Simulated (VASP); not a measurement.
A run of VASP 6.6.1:

The input POSCAR:

```
Pt
1.0
    0.0000000000      1.9715751800      1.9715751800
    1.9715751800      0.0000000000      1.9715751800
    1.9715751800      1.9715751800      0.0000000000
Pt
1
Direct
    0.0000000000      0.0000000000      0.0000000000
```

File INCAR.step1:

```
SYSTEM = Pt
PREC = Accurate
ENCUT = 600
ISMEAR = 0
SIGMA = 0.1
LREAL = .FALSE.
LASPH = .TRUE.
NELM = 100
GGA = PE
ALGO = Normal
EDIFF = 1E-4
LWAVE = .TRUE.
LCHARG = .FALSE.
```

Contents of INCAR.step2:

```
SYSTEM = Pt
PREC = Accurate
ENCUT = 600
EDIFF = 1E-6
ISMEAR = 0
SIGMA = 0.1
LREAL = .FALSE.
LASPH = .TRUE.
NELM = 100
ALGO = Normal
ISIF = 3
LWAVE = .FALSE.
LCHARG = .FALSE.
METAGGA = R2SCAN
LMIXTAU = .TRUE.
IBRION = 2
NSW = 100
EDIFFG = -0.002
ISTART = 1
```

Contents of KPOINTS:

```
regular mesh
0
G
  18 18 18
  0 0 0
```

Potentials or basis: VASP PAW PBE potentials, release 64 (Pt).

Command:

```sh
$ cat potpaw_PBE.64/Pt/POTCAR > POTCAR
$ cp INCAR.step1 INCAR
$ mpirun -np 1 vasp_std > vasp.out
$ cp INCAR.step2 INCAR
$ mpirun -np 1 vasp_std > vasp.out
```

Hardware: 1 thread of Intel(R) Xeon(R) Platinum 8488C (Sapphire Rapids), with other jobs on the host.

Task: How long does it take, and how much memory?

Result: Run time: 3.8 min on 1 thread of Intel(R) Xeon(R) Platinum 8488C (Sapphire Rapids) (shared host), peak memory 0.18 GiB. Counts: k points 195, ion steps 12.
